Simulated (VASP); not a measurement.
# SiO2 (P2_13) in VASP: relaxation of the atoms with PBE

Aim: the relaxation of the atoms of SiO2 with PBE.

All numbers are computed with VASP 6.6.1; they aren't measurements. Logs are shortened: lines on timing, memory, paths and dates and some standing lists are left out, and cuts for length are marked.

## (1) The cell of the first run

Symmetry: P2_13, No. 198, cubic system. The conventional cell has a = 7.160 Å, b = 7.160 Å, c = 7.160 Å, α = 90.00°, β = 90.00°, γ = 90.00°. Si (site symmetry 3) has 4 O at 1.60 to 1.61 Å within 2.1 Å. Within 2.2 Å of Si (site symmetry 3) lie 4 O at 1.65 to 1.67 Å. Within 2.1 Å of O (site symmetry 3) lie 2 Si at 1.61 to 1.65 Å. O (site symmetry 1) has 2 Si at 1.60 to 1.67 Å within 2.1 Å.

## (2) Relaxation of the atoms, PBE

The input, INCAR:

```
SYSTEM = SiO2
ALGO = Normal ; EDIFF = 1E-6
EDIFFG = -0.02 ; ENCUT = 520
GGA = PE ; IBRION = 2
ISIF = 2 ; ISMEAR = -1
LASPH = .True. ; LCHARG = .False.
LREAL = Auto ; LWAVE = .False.
NELM = 80 ; NSW = 80
PREC = Accurate ; SIGMA = 0.02
```

The input, KPOINTS:

```
k-points
0
Gamma
  3 3 3
  0 0 0
```

The input, POSCAR:

```
SiO2
1.0
    7.1600000000      0.0000000000      0.0000000000
    0.0000000000      7.1600000000      0.0000000000
    0.0000000000      0.0000000000      7.1600000000
Si O
8 16
Direct
    0.2550000000      0.2550000000      0.2550000000
    0.2450000000      0.7450000000      0.7550000000
    0.7550000000      0.2450000000      0.7450000000
    0.7450000000      0.7550000000      0.2450000000
    0.9920000000      0.9920000000      0.9920000000
    0.5080000000      0.0080000000      0.4920000000
    0.4920000000      0.5080000000      0.0080000000
    0.0080000000      0.4920000000      0.5080000000
    0.1250000000      0.1250000000      0.1250000000
    0.3750000000      0.8750000000      0.6250000000
    0.6250000000      0.3750000000      0.8750000000
    0.8750000000      0.6250000000      0.3750000000
    0.6600000000      0.6600000000      0.0620000000
    0.8400000000      0.3400000000      0.5620000000
    0.1600000000      0.8400000000      0.9380000000
    0.3400000000      0.1600000000      0.4380000000
    0.0620000000      0.6600000000      0.6600000000
    0.5620000000      0.8400000000      0.3400000000
    0.9380000000      0.1600000000      0.8400000000
    0.4380000000      0.3400000000      0.1600000000
    0.6600000000      0.0620000000      0.6600000000
    0.3400000000      0.5620000000      0.8400000000
    0.8400000000      0.9380000000      0.1600000000
    0.1600000000      0.4380000000      0.3400000000
```

Potentials or basis: VASP PAW PBE potentials, release 64 (Si, O).

The run is started by

```bash
cat potpaw_PBE.64/Si/POTCAR potpaw_PBE.64/O/POTCAR > POTCAR
mpirun -np 1 vasp_std > vasp.out
```

OUTCAR:

```text
SYSTEM = SiO2
   EDIFF = 1E-6
   EDIFFG = -0.02
   ENCUT = 520
   GGA = PE
   IBRION = 2
   ISIF = 2
   ISMEAR = -1
   LASPH = .True.
   LREAL = Auto
   NELM = 80
   NSW = 80
   PREC = Accurate

 ion  position               nearest neighbor table
   1  0.255  0.255  0.255-  16 1.60  20 1.60  24 1.60   9 1.61   7 3.05   8 3.05   6 3.05
   2  0.245  0.745  0.755-  15 1.60  17 1.60  22 1.60  10 1.61   7 3.05   8 3.05   5 3.05
   3  0.755  0.245  0.745-  14 1.60  19 1.60  21 1.60  11 1.61   6 3.05   8 3.05   5 3.05
   4  0.745  0.755  0.245-  13 1.60  18 1.60  23 1.60  12 1.61   6 3.05   7 3.05   5 3.05
   5  0.992  0.992  0.992-   9 1.65  15 1.67  19 1.67  23 1.67   3 3.05   4 3.05   2 3.05
   6  0.508  0.008  0.492-  10 1.65  16 1.67  18 1.67  21 1.67   3 3.05   4 3.05   1 3.05
   7  0.492  0.508  0.008-  11 1.65  13 1.67  20 1.67  22 1.67   2 3.05   4 3.05   1 3.05
   8  0.008  0.492  0.508-  12 1.65  14 1.67  17 1.67  24 1.67   2 3.05   3 3.05   1 3.05
   9  0.125  0.125  0.125-   1 1.61   5 1.65
  10  0.375  0.875  0.625-   2 1.61   6 1.65
  11  0.625  0.375  0.875-   3 1.61   7 1.65
  12  0.875  0.625  0.375-   4 1.61   8 1.65
  13  0.660  0.660  0.062-   4 1.60   7 1.67
  14  0.840  0.340  0.562-   3 1.60   8 1.67
[... 8 lines left out ...]
  23  0.840  0.938  0.160-   4 1.60   5 1.67
  24  0.160  0.438  0.340-   1 1.60   8 1.67

  LATTYP: Found a simple cubic cell.
 ALAT       =     7.1600000000

  Lattice vectors:

 A1 = (   7.1600000000,   0.0000000000,   0.0000000000)
 A2 = (   0.0000000000,   7.1600000000,   0.0000000000)
 A3 = (   0.0000000000,   0.0000000000,   7.1600000000)

Analysis of symmetry for initial positions (statically):
=====================================================================
 Subroutine PRICEL returns:
 Original cell was already a primitive cell.

 Routine SETGRP: Setting up the symmetry group for a
 simple cubic supercell.

 Subroutine GETGRP returns: Found 12 space group operations
 (whereof  3 operations were pure point group operations)
 out of a pool of 48 trial point group operations.

The static configuration has the point symmetry C_3 .
 The point group associated with its full space group is T   .

Analysis of symmetry for dynamics (positions and initial velocities):
=====================================================================
 Subroutine PRICEL returns:
 Original cell was already a primitive cell.

 Routine SETGRP: Setting up the symmetry group for a
 simple cubic supercell.

 Subroutine GETGRP returns: Found 12 space group operations
 (whereof  3 operations were pure point group operations)
 out of a pool of 48 trial point group operations.

The dynamic configuration has the point symmetry C_3 .
 The point group associated with its full space group is T   .

 Subroutine INISYM returns: Found 12 space group operations
 (whereof  3 operations are pure point group operations),
 and found     1 'primitive' translations

----------------------------------------------------------------------------------------

                                     Primitive cell

  volume of cell :     367.0617

  direct lattice vectors                    reciprocal lattice vectors
     7.160000000  0.000000000  0.000000000     0.139664804  0.000000000  0.000000000
     0.000000000  7.160000000  0.000000000     0.000000000  0.139664804  0.000000000
     0.000000000  0.000000000  7.160000000     0.000000000  0.000000000  0.139664804

  length of vectors
     7.160000000  7.160000000  7.160000000     0.139664804  0.139664804  0.139664804

  position of ions in fractional coordinates (direct lattice)
     0.255000000  0.255000000  0.255000000
     0.245000000  0.745000000  0.755000000
     0.755000000  0.245000000  0.745000000
     0.745000000  0.755000000  0.245000000
     0.992000000  0.992000000  0.992000000
     0.508000000  0.008000000  0.492000000
[... 16 lines left out ...]
     0.840000000  0.938000000  0.160000000
     0.160000000  0.438000000  0.340000000

  ion indices of the primitive-cell ions
   primitive index   ion index
                 1           1
                 2           2
                 3           3
                 4           4
                 5           5
                 6           6
[... 16 lines left out ...]
                23          23
                24          24

----------------------------------------------------------------------------------------

 KPOINTS: k-points

Automatic generation of k-mesh.
 Grid dimensions read from file:
 generate k-points for:    3    3    3

 Generating k-lattice:

  Cartesian coordinates                     Fractional coordinates (reciprocal lattice)
     0.046554935  0.000000000  0.000000000     0.333333333  0.000000000  0.000000000
     0.000000000  0.046554935  0.000000000     0.000000000  0.333333333  0.000000000
     0.000000000  0.000000000  0.046554935     0.000000000  0.000000000  0.333333333

  Length of vectors
     0.046554935  0.046554935  0.046554935

  Shift w.r.t. Gamma in fractional coordinates (k-lattice)
     0.000000000  0.000000000  0.000000000

 Subroutine IBZKPT returns following result:
 ===========================================

 Found      4 irreducible k-points:

 Following reciprocal coordinates:
            Coordinates               Weight
  0.000000  0.000000  0.000000      1.000000
  0.333333  0.000000  0.000000      6.000000
  0.333333  0.333333  0.000000     12.000000
  0.333333  0.333333  0.333333      8.000000
   k-points           NKPTS =      4   k-points in BZ     NKDIM =      4   number of bands    NBANDS=     77
   number of dos      NEDOS =    301   number of ions     NIONS =     24
   total plane-waves  NPLWV = 157464
   dimension x,y,z NGX =    54 NGY =   54 NGZ =   54
   dimension x,y,z NGXF=   108 NGYF=  108 NGZF=  108
   ions per type =               8  16
   NGX,Y,Z   is equivalent  to a cutoff of  12.54, 12.54, 12.54 a.u.
   NGXF,Y,Z  is equivalent  to a cutoff of  25.08, 25.08, 25.08 a.u.
 SYSTEM =  SiO2
   PREC   = accura    normal or accurate (medium, high low for compatibility)
   ISTART =      0    job   : 0-new  1-cont  2-samecut
   ICHARG =      2    charge: 1-file 2-atom 10-const
   ISPIN  =      1    spin polarized calculation?
   LNONCOLLINEAR =      F non collinear calculations
   LSORBIT =      F    spin-orbit coupling
   LASPH  =      T    aspherical Exc in radial PAW
   ENCUT  =  520.0 eV  38.22 Ry    6.18 a.u.  13.31 13.31 13.31*2*pi/ulx,y,z
   NELM   =     80;   NELMIN=  2; NELMDL= -5     # of ELM steps
   EDIFF  = 0.1E-05   stopping-criterion for ELM
   LREAL  =      T    real-space projection
   EDIFFG = -.2E-01   stopping-criterion for IOM
   NSW    =     80    number of steps for IOM
   IBRION =      2    ionic relax: 0-MD 1-quasi-New 2-CG
   NFREE  =      1    steps in history (QN), initial steepest desc. (CG)
   ISIF   =      2    stress and relaxation
   ISYM   =      2    0-nonsym 1-usesym 2-fastsym
   POTIM  = 0.5000    time-step for ionic-motion
   TEBEG  =    0.0;   TEEND  =   0.0 temperature during run
   PSTRESS=    0.0 pullay stress
   NELECT =     128.0000    total number of electrons
   NUPDOWN=      -1.0000    fix difference up-down
   EMIN   =  10.00;   EMAX   =-10.00  energy-range for DOS
   EFERMI =   0.00;   METHOD = LEGACY
   ISMEAR =    -1;   SIGMA  =   0.02  broadening in eV -4-tet -1-fermi 0-gaus
   EFERMI_NEDOS =   21; number of points for ismear=-14 and -15
   IALGO  =     38    algorithm
   IMIX   =      4    mixing-type and parameters
     AMIX     =   0.40;   BMIX     =  1.00
     AMIX_MAG =   1.60;   BMIX_MAG =  1.00
  volume/ion in A,a.u.               =      15.29       103.21
  Fermi-wavevector in a.u.,A,eV,Ry     =   1.152299  2.177529 18.065716  1.327793
  Thomas-Fermi vector in A             =   2.288951
   LORBIT       =      0    0 simple, 1 ext, 2 COOP (PROOUT), +10 PAW based schemes
   GGA     = PE    functional components
   LHFCALC =     F    Hartree Fock is set to
   AEXX    =    0.0000 exact exchange contribution
   IVDW    =     0    specifies the selected vdW correction
   LEPSILON=     F    determine dielectric tensor
   LRPA    =     F    only Hartree local field effects (RPA)
 conjugate gradient relaxation of ions
 non-spin polarized calculation
  energy-cutoff  :      520.00
  volume of cell :      367.06
 maximum number of plane-waves:      9906
 NGX is ok and might be reduce to    54

--------------------------------------- Ionic step        1  -------------------------------------------

 number of electron     128.0000065 magnetization

 Free energy of the ion-electron system (eV)
  ---------------------------------------------------
  ext. energy  EPLUGINS =         0.00000000
  ---------------------------------------------------
  free energy    TOTEN  =      -184.32376682 eV

  energy without entropy =     -184.32376682  energy(sigma->0) =     -184.32376682

------------------------ aborting loop because EDIFF is reached ----------------------------------------

  FORCE on cell =-STRESS in cart. coord.  units (eV):
  Direction    XX          YY          ZZ          XY          YZ          ZX
  --------------------------------------------------------------------------------------
  -------------------------------------------------------------------------------------
  Total        7.4843342      7.4843342      7.4843342      0.0000000     -0.0000000      0.0000000
  in kB       32.6681611     32.6681611     32.6681611      0.0000000     -0.0000000      0.0000000
  external PRESSURE =      32.6681611 kB  Pullay stress =       0.0000000 kB
[... 155 lines left out ...]
  FREE ENERGIE OF THE ION-ELECTRON SYSTEM (eV)
  ---------------------------------------------------
  free  energy   TOTEN  =      -186.2445812941 eV

  energy  without entropy=     -186.2445812941  energy(sigma->0) =     -186.24458129

[... ionic steps 4 to 27 ...]

--------------------------------------- Ionic step       28  -------------------------------------------

 number of electron     128.0000016 magnetization

------------------------ aborting loop because EDIFF is reached ----------------------------------------
[... 111 lines left out ...]
--------------------------------------- Ionic step       30  -------------------------------------------

 number of electron     128.0000018 magnetization

 Free energy of the ion-electron system (eV)
  ---------------------------------------------------
  ext. energy  EPLUGINS =         0.00000000
  ---------------------------------------------------
  free energy    TOTEN  =      -189.83174731 eV

  energy without entropy =     -189.83174731  energy(sigma->0) =     -189.83174731

 E-fermi :   0.1194     XC(G=0):  -8.0881

 val. band max:       -0.4369285760   @ k =   0.3333   0.3333   0.3333
 cond. band min:       5.2299377265   @ k =   0.0000   0.0000   0.0000
 fundamental gap:      5.6668663025
 Fermi energy:         0.1194006874

 k-point     1 :       0.0000    0.0000    0.0000
  band No.  band energies     occupation
      1     -19.6214      2.00000
      2     -18.7499      2.00000
      3     -18.7499      2.00000
      4     -18.7499      2.00000
      5     -18.7320      2.00000
      6     -18.7320      2.00000
[... 305 lines left out ...]
     75       9.1292      0.00000
     76       9.3651      0.00000
 [bands above 76 left out]

------------------------ aborting loop because EDIFF is reached ----------------------------------------

  FORCE on cell =-STRESS in cart. coord.  units (eV):
  Direction    XX          YY          ZZ          XY          YZ          ZX
  --------------------------------------------------------------------------------------
  -------------------------------------------------------------------------------------
  Total        0.9119664      0.9119664      0.9119664      0.0000000      0.0000000     -0.0000000
  in kB        3.9806165      3.9806165      3.9806165      0.0000000      0.0000000     -0.0000000
  external PRESSURE =       3.9806165 kB  Pullay stress =       0.0000000 kB
[... 39 lines left out ...]
  FREE ENERGIE OF THE ION-ELECTRON SYSTEM (eV)
  ---------------------------------------------------
  free  energy   TOTEN  =      -189.8317473144 eV

  energy  without entropy=     -189.8317473144  energy(sigma->0) =     -189.83174731

 reached required accuracy - stopping structural energy minimisation
```

Wall time 56 min (1 thread of Oxide Virtual Turin-like, shared host); peak memory 0.42 GiB.

Results:

```
Free energy                  : -189.8317 eV
Energy gained by relaxing    : 229.5 meV/atom
Ionic steps                  : 30
Pressure after relaxing      : 0.4 GPa
Largest force after relaxing : 0.019 eV/Å
Band gap on the k mesh       : 5.67 eV
```

Forces on the atoms (eV/Å):
```
Si   0.002  0.002  0.002
Si  -0.002 -0.002  0.002
Si   0.002 -0.002 -0.002
Si  -0.002  0.002 -0.002
Si   0.011  0.011  0.011
Si  -0.011 -0.011  0.011
Si   0.011 -0.011 -0.011
Si  -0.011  0.011 -0.011
O   -0.001 -0.001 -0.001
O    0.001  0.001 -0.001
O   -0.001  0.001  0.001
O    0.001 -0.001  0.001
O    0.002 -0.012  0.008
O   -0.002  0.012  0.008
O    0.002  0.012 -0.008
O   -0.002 -0.012 -0.008
O    0.008  0.002 -0.012
O    0.008 -0.002  0.012
O   -0.008  0.002  0.012
O   -0.008 -0.002 -0.012
O   -0.012  0.008  0.002
O    0.012  0.008 -0.002
O    0.012 -0.008  0.002
O   -0.012 -0.008 -0.002
```

The path:
| step | energy change (eV) | largest force (eV/Å) | pressure (GPa) |
| --- | --- | --- | --- |
| 1 | 0.0000 | 3.5049 | 3.27 |
| 2 | 2.0616 | 13.2232 | 12.60 |
| 3 | -1.9208 | 3.9518 | 4.72 |
| 4 | -4.1238 | 4.0091 | 8.94 |
| 5 | -4.1590 | 4.5532 | 9.56 |
| 6 | -4.3893 | 3.4119 | 10.76 |
| 7 | -4.8180 | 0.4962 | 9.88 |
| 8 | -4.8798 | 0.4320 | 9.50 |
| 9 | -4.9743 | 0.9657 | 8.37 |
| 10 | -4.9979 | 0.9354 | 8.22 |
| 11 | -5.0650 | 0.8406 | 7.76 |
| 12 | -5.1833 | 0.6541 | 6.80 |
| 13 | -5.3475 | 0.4077 | 4.92 |
| 14 | -5.3617 | 1.2060 | 1.03 |
| 15 | -5.4093 | 0.6863 | 2.89 |
| 16 | -5.4646 | 0.4256 | 1.56 |
| 17 | -5.4723 | 0.3683 | 0.79 |
| 18 | -5.4853 | 0.1918 | 0.65 |
| 19 | -5.4880 | 0.2039 | 0.56 |
| 20 | -5.4960 | 0.1438 | 0.42 |
| 21 | -5.5057 | 0.0804 | 0.08 |
| 22 | -5.5062 | 0.0319 | 0.09 |
| 23 | -5.5062 | 0.0380 | 0.09 |
| 24 | -5.5067 | 0.0307 | 0.14 |
| 25 | -5.5074 | 0.0631 | 0.27 |
| 26 | -5.5077 | 0.0344 | 0.31 |
| 27 | -5.5079 | 0.0215 | 0.35 |
| 28 | -5.5078 | 0.0687 | 0.44 |
| 29 | -5.5079 | 0.0204 | 0.38 |
| 30 | -5.5080 | 0.0192 | 0.40 |

Final structure:
```
CELL_PARAMETERS angstrom
7.16000 0.00000 0.00000
0.00000 7.16000 0.00000
0.00000 0.00000 7.16000
ATOMIC_POSITIONS crystal
Si 0.28129 0.28129 0.28129
Si 0.21871 0.71871 0.78129
Si 0.78129 0.21871 0.71871
Si 0.71871 0.78129 0.21871
Si 0.02079 0.02079 0.02079
Si 0.47921 0.97921 0.52079
Si 0.52079 0.47921 0.97921
Si 0.97921 0.52079 0.47921
O 0.15093 0.15093 0.15093
O 0.34907 0.84907 0.65093
O 0.65093 0.34907 0.84907
O 0.84907 0.65093 0.34907
O 0.63946 0.66235 0.04233
O 0.86054 0.33765 0.54233
O 0.13946 0.83765 0.95767
O 0.36054 0.16235 0.45767
O 0.04233 0.63946 0.66235
O 0.54233 0.86054 0.33765
O 0.95767 0.13946 0.83765
O 0.45767 0.36054 0.16235
O 0.66235 0.04233 0.63946
O 0.33765 0.54233 0.86054
O 0.83765 0.95767 0.13946
O 0.16235 0.45767 0.36054
```

As with any semilocal functional, this PBE gap is likely too small.
